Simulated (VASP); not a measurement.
# TaS2 (v_r1.a) in VASP: single point with PBEsol+D3(BJ)

Aim: the single point of TaS2 (v_r1.a) with PBEsol+D3(BJ).

All numbers are computed with VASP 6.6.1; they aren't measurements. Logs are shortened: lines on timing, memory, paths and dates and some standing lists are left out, and cuts for length are marked.

## Step 1: The cell of the first run

The cell holds a slab with vacuum, 3 atoms: a = 3.228 Å, b = 3.228 Å, c = 24.520 Å, α = 90.00°, β = 90.00°, γ = 120.00°.

## Step 2: Single point, PBEsol+D3(BJ)

INCAR reads:

```
SYSTEM = TaS2
PREC = Accurate
ENCUT = 400
EDIFF = 1E-6
ISMEAR = 0
SIGMA = 0.04
LREAL = .False.
LASPH = .True.
NELM = 120
ALGO = Normal
ISIF = 2
LWAVE = .False.
LCHARG = .False.
LDIPOL = .True.
IDIPOL = 3
DIPOL = 0.5 0.5 0.380
GGA = PS
IVDW = 12
NBANDS = 18
GGA_COMPAT = .False.
NELMDL = -8
```

KPOINTS reads:

```
Automatic mesh
0
Gamma
  12 12 1
  0 0 0
```

POSCAR reads:

```
TaS2
1.0
    3.2276466876      0.0000000000      0.0000000000
   -1.6138233438      2.7952240259      0.0000000000
    0.0000000000      0.0000000000     24.5200000000
S Ta
2 1
Direct
    0.6666666667      0.3333333333      0.3160434394
    0.6666666667      0.3333333333      0.4446242873
    0.3333333333      0.6666666667      0.3804619149
```

Potentials or basis: VASP PAW PBE potentials, release 64 (S, Ta_pv).

On the command line:

```sh
> cat potpaw_PBE.64/S/POTCAR potpaw_PBE.64/Ta_pv/POTCAR > POTCAR
> mpirun -np 1 vasp_std > vasp.out
```

OUTCAR:

```text
SYSTEM = TaS2
   PREC = Accurate
   ENCUT = 400
   EDIFF = 1E-6
   ISMEAR = 0
   LREAL = .False.
   LASPH = .True.
   NELM = 120
   ISIF = 2
   GGA = PS
   IVDW = 12
   NELMDL = -8
 IVDW          = 12

 ion  position               nearest neighbor table
   1  0.667  0.333  0.316-   3 2.44   3 2.44   3 2.44
   2  0.667  0.333  0.445-   3 2.44   3 2.44   3 2.44
   3  0.333  0.667  0.380-   2 2.44   2 2.44   2 2.44   1 2.44   1 2.44   1 2.44

  LATTYP: Found a hexagonal cell.
 ALAT       =     3.2276466876
 C/A-ratio  =     7.5968661918

  Lattice vectors:

 A1 = (   3.2276466876,   0.0000000000,   0.0000000000)
 A2 = (  -1.6138233438,   2.7952240259,   0.0000000000)
 A3 = (   0.0000000000,   0.0000000000,  24.5200000000)

Analysis of symmetry for initial positions (statically):
=====================================================================
 Subroutine PRICEL returns:
 Original cell was already a primitive cell.

 Routine SETGRP: Setting up the symmetry group for a
 hexagonal supercell.

 Subroutine GETGRP returns: Found  6 space group operations
 (whereof  6 operations were pure point group operations)
 out of a pool of 24 trial point group operations.

The static configuration has the point symmetry C_3v.

Analysis of symmetry for dynamics (positions and initial velocities):
=====================================================================
 Subroutine PRICEL returns:
 Original cell was already a primitive cell.

 Routine SETGRP: Setting up the symmetry group for a
 hexagonal supercell.

 Subroutine GETGRP returns: Found  6 space group operations
 (whereof  6 operations were pure point group operations)
 out of a pool of 24 trial point group operations.

The dynamic configuration has the point symmetry C_3v.

 Subroutine INISYM returns: Found  6 space group operations
 (whereof  6 operations are pure point group operations),
 and found     1 'primitive' translations

----------------------------------------------------------------------------------------

                                     Primitive cell

  volume of cell :     221.2193

  direct lattice vectors                    reciprocal lattice vectors
     3.227646688  0.000000000  0.000000000     0.309823254  0.178876539  0.000000000
    -1.613823344  2.795224026  0.000000000     0.000000000  0.357753078  0.000000000
     0.000000000  0.000000000 24.520000000     0.000000000  0.000000000  0.040783034

  length of vectors
     3.227646688  3.227646688 24.520000000     0.357753078  0.357753078  0.040783034

  position of ions in fractional coordinates (direct lattice)
     0.666666667  0.333333333  0.316043439
     0.666666667  0.333333333  0.444624287
     0.333333333  0.666666667  0.380461915

  ion indices of the primitive-cell ions
   primitive index   ion index
                 1           1
                 2           2
                 3           3

----------------------------------------------------------------------------------------

 KPOINTS: Automatic mesh

Automatic generation of k-mesh.
 Grid dimensions read from file:
 generate k-points for:   12   12    1

 Generating k-lattice:

  Cartesian coordinates                     Fractional coordinates (reciprocal lattice)
     0.025818605  0.014906378  0.000000000     0.083333333  0.000000000  0.000000000
     0.000000000  0.029812757  0.000000000     0.000000000  0.083333333  0.000000000
     0.000000000  0.000000000  0.040783034     0.000000000  0.000000000  1.000000000

  Length of vectors
     0.029812757  0.029812757  0.040783034

  Shift w.r.t. Gamma in fractional coordinates (k-lattice)
     0.000000000  0.000000000  0.000000000

 Subroutine IBZKPT returns following result:
 ===========================================

 Found     19 irreducible k-points:

 Following reciprocal coordinates:
            Coordinates               Weight
  0.000000  0.000000  0.000000      1.000000
  0.083333 -0.000000  0.000000      6.000000
  0.166667  0.000000  0.000000      6.000000
  0.250000 -0.000000  0.000000      6.000000
  0.333333  0.000000  0.000000      6.000000
  0.416667 -0.000000  0.000000      6.000000
[... 11 lines left out ...]
  0.333333  0.250000  0.000000     12.000000
  0.333333  0.333333  0.000000      2.000000
   k-points           NKPTS =     19   k-points in BZ     NKDIM =     19   number of bands    NBANDS=     18
   number of dos      NEDOS =    301   number of ions     NIONS =      3
   total plane-waves  NPLWV =  92160
   dimension x,y,z NGX =    24 NGY =   24 NGZ =  160
   dimension x,y,z NGXF=    48 NGYF=   48 NGZF=  320
   ions per type =               2   1
   NGX,Y,Z   is equivalent  to a cutoff of  12.36, 12.36, 10.85 a.u.
   NGXF,Y,Z  is equivalent  to a cutoff of  24.72, 24.72, 21.70 a.u.
 SYSTEM =  TaS2
   PREC   = accura    normal or accurate (medium, high low for compatibility)
   ISTART =      0    job   : 0-new  1-cont  2-samecut
   ICHARG =      2    charge: 1-file 2-atom 10-const
   ISPIN  =      1    spin polarized calculation?
   LNONCOLLINEAR =      F non collinear calculations
   LSORBIT =      F    spin-orbit coupling
   LASPH  =      T    aspherical Exc in radial PAW
   ENCUT  =  400.0 eV  29.40 Ry    5.42 a.u.   5.26  5.26 39.99*2*pi/ulx,y,z
   NELM   =    120;   NELMIN=  2; NELMDL= -8     # of ELM steps
   EDIFF  = 0.1E-05   stopping-criterion for ELM
   LREAL  =      F    real-space projection
   EDIFFG = 0.1E-04   stopping-criterion for IOM
   NSW    =      0    number of steps for IOM
   IBRION =     -1    ionic relax: 0-MD 1-quasi-New 2-CG
   NFREE  =      0    steps in history (QN), initial steepest desc. (CG)
   ISIF   =      2    stress and relaxation
   ISYM   =      2    0-nonsym 1-usesym 2-fastsym
   POTIM  = 0.5000    time-step for ionic-motion
   TEBEG  =    0.0;   TEEND  =   0.0 temperature during run
   PSTRESS=    0.0 pullay stress
   NELECT =      23.0000    total number of electrons
   NUPDOWN=      -1.0000    fix difference up-down
   EMIN   =  10.00;   EMAX   =-10.00  energy-range for DOS
   EFERMI =   0.00;   METHOD = LEGACY
   ISMEAR =     0;   SIGMA  =   0.04  broadening in eV -4-tet -1-fermi 0-gaus
   EFERMI_NEDOS =   21; number of points for ismear=-14 and -15
   IALGO  =     38    algorithm
   IMIX   =      4    mixing-type and parameters
     AMIX     =   0.40;   BMIX     =  1.00
     AMIX_MAG =   1.60;   BMIX_MAG =  1.00
  volume/ion in A,a.u.               =      73.74       497.62
  Fermi-wavevector in a.u.,A,eV,Ry     =   0.769797  1.454706  8.062649  0.592588
  Thomas-Fermi vector in A             =   1.870864
   LORBIT       =      0    0 simple, 1 ext, 2 COOP (PROOUT), +10 PAW based schemes
   GGA     = PS    functional components
   LHFCALC =     F    Hartree Fock is set to
   AEXX    =    0.0000 exact exchange contribution
   IVDW    =    12    specifies the selected vdW correction
   LEPSILON=     F    determine dielectric tensor
   LRPA    =     F    only Hartree local field effects (RPA)
 non-spin polarized calculation
 Gauss-broadening in eV      SIGMA  =   0.04
  energy-cutoff  :      400.00
  volume of cell :      221.22
 maximum number of plane-waves:      4042
 NGX is ok and might be reduce to    24
   NGX = 11   NGY = 11   NGZ = 79

 dipolmoment           0.000000      0.000000      0.000233 electrons x Angstroem

 number of electron      23.0000007 magnetization

 dipolmoment           0.000000      0.000000     -0.000757 electrons x Angstroem

 Free energy of the ion-electron system (eV)
  ---------------------------------------------------
  ext. energy  EPLUGINS =         0.00000000
  ---------------------------------------------------
  free energy    TOTEN  =       -24.54909675 eV

  energy without entropy =      -24.54704503  energy(sigma->0) =      -24.54807089

 E-fermi :  -3.2077     XC(G=0):  -3.0958

 val. band max:       -3.2363873228   @ k =   0.1667   0.1667   0.0000
 cond. band min:      -3.0684625524   @ k =   0.3333   0.1667   0.0000
 fundamental gap:      0.1679247704
 Fermi energy:        -3.2077054549

 k-point     1 :       0.0000    0.0000    0.0000
  band No.  band energies     occupation
      1     -37.4217      2.00000
      2     -37.2258      2.00000
      3     -37.2258      2.00000
      4     -17.4133      2.00000
      5     -15.7791      2.00000
      6      -9.0361      2.00000
[... 10 lines left out ...]
     17       1.9595      0.00000
     18       2.4885      0.00000

 k-point     2 :       0.0833   -0.0000    0.0000
  band No.  band energies     occupation
      1     -37.4160      2.00000
      2     -37.2552      2.00000
      3     -37.2324      2.00000
      4     -17.3000      2.00000
      5     -15.7433      2.00000
      6      -8.8998      2.00000
[... 10 lines left out ...]
     17       2.3629      0.00000
     18       2.6258      0.00000

 k-point     3 :       0.1667    0.0000    0.0000
  band No.  band energies     occupation
      1     -37.4007      2.00000
      2     -37.3347      2.00000
      3     -37.2505      2.00000
      4     -16.9789      2.00000
      5     -15.6418      2.00000
      6      -8.5309      2.00000
[... 10 lines left out ...]
     17       2.9184      0.00000
     18       3.0187      0.00000

 k-point     4 :       0.2500   -0.0000    0.0000
  band No.  band energies     occupation
      1     -37.4414      2.00000
      2     -37.3796      2.00000
      3     -37.2751      2.00000
      4     -16.5063      2.00000
      5     -15.4934      2.00000
      6      -8.1460      2.00000
[... 10 lines left out ...]
     17       3.4821      0.00000
     18       3.6219      0.00000

 k-point     5 :       0.3333    0.0000    0.0000
  band No.  band energies     occupation
      1     -37.5459      2.00000
      2     -37.3584      2.00000
      3     -37.2996      2.00000
      4     -15.9787      2.00000
      5     -15.3312      2.00000
      6      -8.4353      2.00000
[... 10 lines left out ...]
     17       3.8017      0.00000
     18       4.2940      0.00000

 k-point     6 :       0.4167   -0.0000    0.0000
  band No.  band energies     occupation
      1     -37.6211      2.00000
      2     -37.3429      2.00000
      3     -37.3174      2.00000
      4     -15.5402      2.00000
      5     -15.2017      2.00000
      6      -8.9398      2.00000
[... 10 lines left out ...]
     17       3.1283      0.00000
     18       4.7036      0.00000

 k-point     7 :       0.5000   -0.0000    0.0000
  band No.  band energies     occupation
      1     -37.6484      2.00000
      2     -37.3372      2.00000
      3     -37.3239      2.00000
      4     -15.3641      2.00000
      5     -15.1514      2.00000
      6      -9.1443      2.00000
[... 10 lines left out ...]
     17       2.5213      0.00000
     18       4.8458      0.00000

 k-point     8 :       0.0833    0.0833    0.0000
  band No.  band energies     occupation
      1     -37.4055      2.00000
      2     -37.3082      2.00000
      3     -37.2463      2.00000
      4     -17.0826      2.00000
      5     -15.6745      2.00000
      6      -8.6438      2.00000
[... 10 lines left out ...]
     17       2.7860      0.00000
     18       2.8919      0.00000
[... 124 lines left out ...]
     17       4.4405      0.00000
     18       4.7602      0.00000

 k-point    15 :       0.3333    0.1667    0.0000
  band No.  band energies     occupation
      1     -37.5959      2.00000
      2     -37.3790      2.00000
      3     -37.3372      2.00000
      4     -15.3818      2.00000
      5     -15.1326      2.00000
      6      -8.6069      2.00000
[... 10 lines left out ...]
     17       3.6343      0.00000
     18       5.2893      0.00000

 k-point    16 :       0.4167    0.1667    0.0000
  band No.  band energies     occupation
      1     -37.6140      2.00000
      2     -37.3905      2.00000
      3     -37.3323      2.00000
      4     -15.2272      2.00000
      5     -15.0836      2.00000
      6      -8.7371      2.00000
[... 10 lines left out ...]
     17       3.0664      0.00000
     18       5.7885      0.00000

 k-point    17 :       0.2500    0.2500    0.0000
  band No.  band energies     occupation
      1     -37.5711      2.00000
      2     -37.4048      2.00000
      3     -37.3372      2.00000
      4     -15.3876      2.00000
      5     -15.1263      2.00000
      6      -8.3517      2.00000
[... 10 lines left out ...]
     17       4.1991      0.00000
     18       5.1633      0.00000

 k-point    18 :       0.3333    0.2500    0.0000
  band No.  band energies     occupation
      1     -37.5760      2.00000
      2     -37.4471      2.00000
      3     -37.3295      2.00000
      4     -15.1481      2.00000
      5     -15.0419      2.00000
      6      -8.3192      2.00000
[... 10 lines left out ...]
     17       3.7298      0.00000
     18       5.0348      0.00000

 k-point    19 :       0.3333    0.3333    0.0000
  band No.  band energies     occupation
      1     -37.5439      2.00000
      2     -37.4969      2.00000
      3     -37.3266      2.00000
      4     -15.0617      2.00000
      5     -15.0048      2.00000
      6      -8.3819      2.00000
[... 10 lines left out ...]
     17       3.9935      0.00000
     18       4.4596      0.00000

------------------------ aborting loop because EDIFF is reached ----------------------------------------

 vacuum level on the upper side and lower side of the slab       (xc-potential included)        -0.016        -0.001

 Edisp (eV)   -0.73676

 E8    (eV) :    -0.5016

  FORCE on cell =-STRESS in cart. coord.  units (eV):
  Direction    XX          YY          ZZ          XY          YZ          ZX
  --------------------------------------------------------------------------------------
  -------------------------------------------------------------------------------------
  Total       1.49794     1.49794     0.11379    -0.00000     0.00000    -0.00000
  in kB      10.84880    10.84880     0.82410    -0.00000     0.00000    -0.00000
  external pressure =        7.51 kB  Pullay stress =        0.00 kB

 VOLUME and BASIS-vectors are now :
 -----------------------------------------------------------------------------
  energy-cutoff  :      400.00
  volume of cell :      221.22
      direct lattice vectors                 reciprocal lattice vectors
     3.227646688  0.000000000  0.000000000     0.309823254  0.178876539  0.000000000
    -1.613823344  2.795224026  0.000000000     0.000000000  0.357753078  0.000000000
     0.000000000  0.000000000 24.520000000     0.000000000  0.000000000  0.040783034

 POSITION                                       TOTAL-FORCE (eV/Angst)
 -----------------------------------------------------------------------------------
      1.61382      0.93174      7.74939        -0.000000     -0.000000     -0.004242
      1.61382      0.93174     10.90219         0.000000      0.000000      0.084980
     -0.00000      1.86348      9.32893         0.000000      0.000000     -0.080739
 -----------------------------------------------------------------------------------
    total drift:                               -0.000000      0.000000      0.000044

  FREE ENERGIE OF THE ION-ELECTRON SYSTEM (eV)
  ---------------------------------------------------
  free  energy   TOTEN  =       -25.2858531440 eV

  energy  without entropy=      -25.2838014147  energy(sigma->0) =      -25.28482728

 vacuum level on the upper side and lower side of the slab         2.643         2.661
```

Wall time 3.1 min (1 thread of Intel Xeon 8259CL, shared host); peak memory 0.29 GiB.

What came out:

```
Free energy                : -25.2859 eV
Largest force              : 0.085 eV/Å
Dispersion energy per atom : -0.246 eV
```

Forces on the atoms (eV/Å):
```
S    0.000  0.000 -0.004
S    0.000  0.000  0.085
Ta   0.000  0.000 -0.081
```

Levels at points of the mesh, in eV from the Fermi level:
```tsv
k point	band 7	band 8	band 9	band 10	band 11	band 12	band 13	band 14	band 15	band 16
(0.00, 0.00, 0.00)	-2.19	-2.19	-1.70	-0.98	-0.98	0.87	3.63	3.63	3.66	3.66
(0.50, 0.00, 0.00)	-4.60	-3.86	-2.78	-1.66	-0.91	-0.26	4.20	4.48	4.67	5.66
```

Caveat: the PAW data sets were made with another functional, which shifts forces and pressure a little; spin-orbit coupling is left out, which moves the levels of the heavy elements.
